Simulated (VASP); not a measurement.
# GaN in VASP: single point with PBE+D4

Aim: the single point of GaN with PBE+D4.

Everything below comes from runs of VASP 6.6.1. Logs are shortened: lines on timing, memory, paths and dates and some standing lists are left out, and cuts for length are marked.

## 1. The cell of the first run

The cell holds a slab with vacuum, 2 atoms: a = 3.259 Å, b = 3.259 Å, c = 21.320 Å, α = 90.00°, β = 90.00°, γ = 120.00°.

## 2. Single point, PBE+D4

File INCAR:

```
SYSTEM = GaN
ALGO = Normal
DIPOL = 0.5 0.5 0.641
EDIFF = 1E-6
ENCUT = 520
GGA = PE
GGA_COMPAT = .False.
IDIPOL = 3
ISIF = 2
ISMEAR = 0
IVDW = 13
LASPH = .True.
LCHARG = .False.
LDIPOL = .True.
LREAL = .False.
LWAVE = .False.
NBANDS = 16
NELM = 120
NELMDL = -8
PREC = Accurate
SIGMA = 0.04
```

File KPOINTS:

```
k-points
0
Gamma
  12 12 1
  0 0 0
```

File POSCAR:

```
GaN
1.0
    3.2593666036      0.0000000000      0.0000000000
   -1.6296833018      2.8226942789      0.0000000000
    0.0000000000      0.0000000000     21.3200000000
Ga N
1 1
Direct
    0.3333333333      0.6666666667      0.6400694094
    0.0000000000      0.0000000000      0.6422980331
```

Potentials or basis: VASP PAW PBE potentials, release 64 (Ga_d, N).

On the command line:

```bash
> cat potpaw_PBE.64/Ga_d/POTCAR potpaw_PBE.64/N/POTCAR > POTCAR
> mpirun -np 1 vasp_std > vasp.out
```

OUTCAR:

```text
SYSTEM = GaN
   EDIFF = 1E-6
   ENCUT = 520
   GGA = PE
   ISIF = 2
   ISMEAR = 0
   IVDW = 13
   LASPH = .True.
   LREAL = .False.
   NELM = 120
   NELMDL = -8
   PREC = Accurate

 ion  position               nearest neighbor table
   1  0.333  0.667  0.640-   2 1.88   2 1.88   2 1.88
   2  0.000  0.000  0.642-   1 1.88   1 1.88   1 1.88

  LATTYP: Found a hexagonal cell.
 ALAT       =     3.2593666036
 C/A-ratio  =     6.5411482024

  Lattice vectors:

 A1 = (   3.2593666036,   0.0000000000,   0.0000000000)
 A2 = (  -1.6296833018,   2.8226942789,   0.0000000000)
 A3 = (   0.0000000000,   0.0000000000,  21.3200000000)

Analysis of symmetry for initial positions (statically):
=====================================================================
 Subroutine PRICEL returns:
 Original cell was already a primitive cell.

 Routine SETGRP: Setting up the symmetry group for a
 hexagonal supercell.

 Subroutine GETGRP returns: Found  6 space group operations
 (whereof  6 operations were pure point group operations)
 out of a pool of 24 trial point group operations.

The static configuration has the point symmetry C_3v.

Analysis of symmetry for dynamics (positions and initial velocities):
=====================================================================
 Subroutine PRICEL returns:
 Original cell was already a primitive cell.

 Routine SETGRP: Setting up the symmetry group for a
 hexagonal supercell.

 Subroutine GETGRP returns: Found  6 space group operations
 (whereof  6 operations were pure point group operations)
 out of a pool of 24 trial point group operations.

The dynamic configuration has the point symmetry C_3v.

 Subroutine INISYM returns: Found  6 space group operations
 (whereof  6 operations are pure point group operations),
 and found     1 'primitive' translations

----------------------------------------------------------------------------------------

                                     Primitive cell

  volume of cell :     196.1482

  direct lattice vectors                    reciprocal lattice vectors
     3.259366604  0.000000000  0.000000000     0.306808077  0.177135726  0.000000000
    -1.629683302  2.822694279  0.000000000     0.000000000  0.354271452  0.000000000
     0.000000000  0.000000000 21.320000000     0.000000000  0.000000000  0.046904315

  length of vectors
[... 78 lines left out ...]
   EDIFFG = 0.1E-04   stopping-criterion for IOM
   NSW    =      0    number of steps for IOM
   IBRION =     -1    ionic relax: 0-MD 1-quasi-New 2-CG
   NFREE  =      0    steps in history (QN), initial steepest desc. (CG)
   ISIF   =      2    stress and relaxation
   ISYM   =      2    0-nonsym 1-usesym 2-fastsym
   POTIM  = 0.5000    time-step for ionic-motion
   TEBEG  =    0.0;   TEEND  =   0.0 temperature during run
   PSTRESS=    0.0 pullay stress
   NELECT =      18.0000    total number of electrons
   NUPDOWN=      -1.0000    fix difference up-down
   EMIN   =  10.00;   EMAX   =-10.00  energy-range for DOS
   EFERMI =   0.00;   METHOD = LEGACY
   ISMEAR =     0;   SIGMA  =   0.04  broadening in eV -4-tet -1-fermi 0-gaus
   EFERMI_NEDOS =   21; number of points for ismear=-14 and -15
   IALGO  =     38    algorithm
   IMIX   =      4    mixing-type and parameters
     AMIX     =   0.40;   BMIX     =  1.00
     AMIX_MAG =   1.60;   BMIX_MAG =  1.00
  volume/ion in A,a.u.               =      98.07       661.84
  Fermi-wavevector in a.u.,A,eV,Ry     =   0.738421  1.395414  7.418796  0.545266
  Thomas-Fermi vector in A             =   1.832340
   LORBIT       =      0    0 simple, 1 ext, 2 COOP (PROOUT), +10 PAW based schemes
   GGA     = PE    functional components
   LHFCALC =     F    Hartree Fock is set to
   AEXX    =    0.0000 exact exchange contribution
   IVDW    =    13    specifies the selected vdW correction
   LEPSILON=     F    determine dielectric tensor
   LRPA    =     F    only Hartree local field effects (RPA)
 non-spin polarized calculation
 Gauss-broadening in eV      SIGMA  =   0.04
  energy-cutoff  :      520.00
  volume of cell :      196.15
 maximum number of plane-waves:      5358
   NGX = 13   NGY = 13   NGZ = 79

 number of electron      18.0000002 magnetization

 dipolmoment           0.000000      0.000000      0.013674 electrons x Angstroem

 Free energy of the ion-electron system (eV)
  ---------------------------------------------------
  ext. energy  EPLUGINS =         0.00000000
  ---------------------------------------------------
  free energy    TOTEN  =       -11.42725317 eV

  energy without entropy =      -11.42725317  energy(sigma->0) =      -11.42725317

 E-fermi :  -3.9081     XC(G=0):  -2.0503

 val. band max:       -4.1112502908   @ k =   0.3333   0.3333   0.0000
 cond. band min:      -2.2288159436   @ k =   0.0000   0.0000   0.0000
 fundamental gap:      1.8824343472
 Fermi energy:        -3.9081309395

 k-point     1 :       0.0000    0.0000    0.0000
  band No.  band energies     occupation
      1     -19.2089      2.00000
      2     -17.5325      2.00000
      3     -17.5325      2.00000
      4     -17.3501      2.00000
      5     -17.3501      2.00000
      6     -16.6468      2.00000
[... 338 lines left out ...]
      3     -17.4373      2.00000
      4     -17.3965      2.00000
      5     -17.2727      2.00000
      6     -15.1532      2.00000
[... 8 lines left out ...]
     15       6.8799      0.00000
     16       7.1206      0.00000

------------------------ aborting loop because EDIFF is reached ----------------------------------------

 vacuum level on the upper side and lower side of the slab       (xc-potential included)        -0.033        -0.297

  DFT-D4 for vdW energy calculation

  Edisp (eV):   -0.30498

  FORCE on cell =-STRESS in cart. coord.  units (eV):
  Direction    XX          YY          ZZ          XY          YZ          ZX
  --------------------------------------------------------------------------------------
  -------------------------------------------------------------------------------------
  Total      -1.91838    -1.91838    -0.02170    -0.00000     0.00000     0.00000
  in kB     -15.66969   -15.66969    -0.17724    -0.00000     0.00000     0.00000
  external pressure =      -10.51 kB  Pullay stress =        0.00 kB

 VOLUME and BASIS-vectors are now :
 -----------------------------------------------------------------------------
  energy-cutoff  :      520.00
  volume of cell :      196.15
      direct lattice vectors                 reciprocal lattice vectors
     3.259366604  0.000000000  0.000000000     0.306808077  0.177135726  0.000000000
    -1.629683302  2.822694279  0.000000000     0.000000000  0.354271452  0.000000000
     0.000000000  0.000000000 21.320000000     0.000000000  0.000000000  0.046904315

 POSITION                                       TOTAL-FORCE (eV/Angst)
 -----------------------------------------------------------------------------------
     -0.00000      1.88180     13.64628        -0.000000     -0.000000      0.181301
      0.00000      0.00000     13.69379         0.000000      0.000000     -0.181301
 -----------------------------------------------------------------------------------
    total drift:                               -0.000003      0.000003      0.000884

  FREE ENERGIE OF THE ION-ELECTRON SYSTEM (eV)
  ---------------------------------------------------
  free  energy   TOTEN  =       -11.7322340476 eV

  energy  without entropy=      -11.7322340476  energy(sigma->0) =      -11.73223405

 vacuum level on the upper side and lower side of the slab         1.198         0.930
```

It took 54 s on 1 thread of Intel Xeon Platinum 8375C at 2.90GHz (Ice Lake), shared host; peak memory 0.31 GiB.

What came out:

```yaml
Free_energy: -11.7322 eV
Largest_force: 0.181 eV/Å
Band_gap_on_the_k_mesh: 1.88 eV (least direct gap 2.29 eV)
Dispersion_energy_per_atom: -0.152 eV
```

Forces in eV/Å, atoms in the order of the input:
```
Ga   0.000  0.000  0.181
N    0.000  0.000 -0.181
```
